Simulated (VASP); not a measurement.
Runs of VASP 6.6.1 on NaI. The structure is that of space group P6_3/mmc (No. 194), or close to it. The cells are those of the table. 

```csv
task,level,potentials or basis,smearing,gap on the mesh (eV),pressure (GPa)
single point,LDA,"VASP PAW LDA potentials, release 64 (Na_pv, I)",gaussian 0.01 eV,(a),-1.1
single point,r2SCAN,"VASP PAW PBE potentials, release 64 (Na_pv, I)",gaussian 0.01 eV,4.19,-0.1
single point,r2SCAN,"VASP PAW PBE potentials, release 64 (Na_pv, I)",fermi-dirac 0.02 eV,4.19,-0.1
dielectric tensor,PBE,"VASP PAW PBE potentials, release 64 (Na_pv, I)",gaussian 0.01 eV,3.56,-
single point,PBE,"VASP PAW PBE potentials, release 64 (Na_pv, I)",fermi-dirac 0.02 eV,3.56,0.4
```

Alike in all rows: no spin polarisation; cell a = 5.417, b = 5.417, c = 6.459 Å, angles 90.0, 90.0, 120.0°, 4 atoms; k mesh 6 × 6 × 4; cutoff (eV) 520.

**Question.** Estimate the missing entries.

**Answer.** (a) 3.25.

Caveats: the structure was generated, so it needn't be the stable form of NaI; spin-orbit coupling is left out, which moves the levels of the heavy elements; the PAW data sets were made with another functional, which shifts forces and pressure a little (at least some runs).

A k mesh can miss the band edges, and the runs leave out spin-orbit coupling on I.

Time and hardware: 5 timed runs behind this (inputs of 4 atoms) took 27 s to 6.6 min of wall time each (median 1.8 min), on one MPI rank of Intel Xeon 6975P-C (Granite Rapids). For example: LDA single point, 27 s; PBE single point, 34 s; r2SCAN single point (2 runs), 1.8 to 2.5 min each. Each time covers all that its run computed. The hosts were shared with other jobs, which can slow a run.
